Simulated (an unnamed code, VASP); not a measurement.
# One calculation of Au, two programs

The input POSCAR:

```
Au
1.0
    0.0000000000      2.0617793868      2.0617793868
    2.0617793868      0.0000000000      2.0617793868
    2.0617793868      2.0617793868      0.0000000000
Au
1
Direct
    0.0000000000      0.0000000000      0.0000000000
```

The input INCAR.step1:

```
SYSTEM = Au
PREC = Accurate ; ENCUT = 520
EDIFF = 1E-5 ; ISMEAR = -1
SIGMA = 0.05 ; LREAL = .False.
LASPH = .True. ; NELM = 60
ALGO = Normal ; ISIF = 2
LWAVE = .True. ; LCHARG = .False.
GGA = PE ; NBANDS = 12
```

The input INCAR.step2:

```
SYSTEM = Au
PREC = Accurate ; ENCUT = 520
EDIFF = 1E-6 ; ISMEAR = -1
SIGMA = 0.05 ; LREAL = .False.
LASPH = .True. ; NELM = 60
ALGO = Normal ; ISIF = 2
LWAVE = .False. ; LCHARG = .False.
METAGGA = R2SCAN ; LHFCALC = .True.
AEXX = 0.25 ; LMIXTAU = .True.
PRECFOCK = Normal ; ISTART = 1
NBANDS = 12
```

KPOINTS

```
Automatic mesh
0
Gamma
  6 6 6
  0 0 0
```

File input.yaml:

```yaml
crystal:
  lattice:
    - [0.0, 2.0617793868, 2.0617793868]
    - [2.0617793868, 0.0, 2.0617793868]
    - [2.0617793868, 2.0617793868, 0.0]
  atoms:
    - { symbol: Au, position: [0.0, 0.0, 0.0] }
hamiltonian:
  xc: r2scan0
  pseudopotentials: { kind: paw }
kpoints:
  mp_grid: { grid: [6, 6, 6] }
scf:
  occupations: { method: fermi_dirac, width: 0.05 }
output:
  forces: true
  stress: true
  eigenvalues: true
  write_density: true
  write_potential: true
  elf: true
  volumetric_format: npy
```

Alike in both runs: task single point; functional r2SCAN0; k mesh 6 × 6 × 6; occupations fermi-dirac, width 0.05 eV; no spin polarisation.

```csv
,VASP,unnamed code
version,VASP 6.6.1,unnamed code
potentials or method,"VASP PAW PBE potentials, release 64 (Au)",unnamed-code PAW
plane-wave cutoff (eV),520,500
valence electrons in the cell,11,19
```

|  | VASP | unnamed code | unnamed code less VASP |
| --- | --- | --- | --- |
| gap on the k mesh at the Fermi level (eV) | none | none | - |
| pressure (GPa) | 0.2 | 0.2 | -0.05 |

VASP's potentials were made for PBE, not for r2SCAN0. A gap of «none» marks a metal or a gap that the smearing closes. VASP's potentials hold 11 valence electrons a cell and the unnamed code's 19, so a difference there can come from the potentials and not from the codes.

The k mesh is coarse, so the values compare programs but aren't converged. Spin-orbit coupling is off throughout.

How long it took:

- unnamed code: 8.4 s of wall time on 2 threads of an Arm Neoverse V1, started by `dft run input.yaml --threads 2 --pin off --max-ram 5632MiB --backend cpu --events-out ev --progress --plain --runs-dir out`.

Each time is that of a single run on a shared host, so it is rough. A time includes anything else that the run computed. The unnamed code was a development build. These times show the scale of the cost.
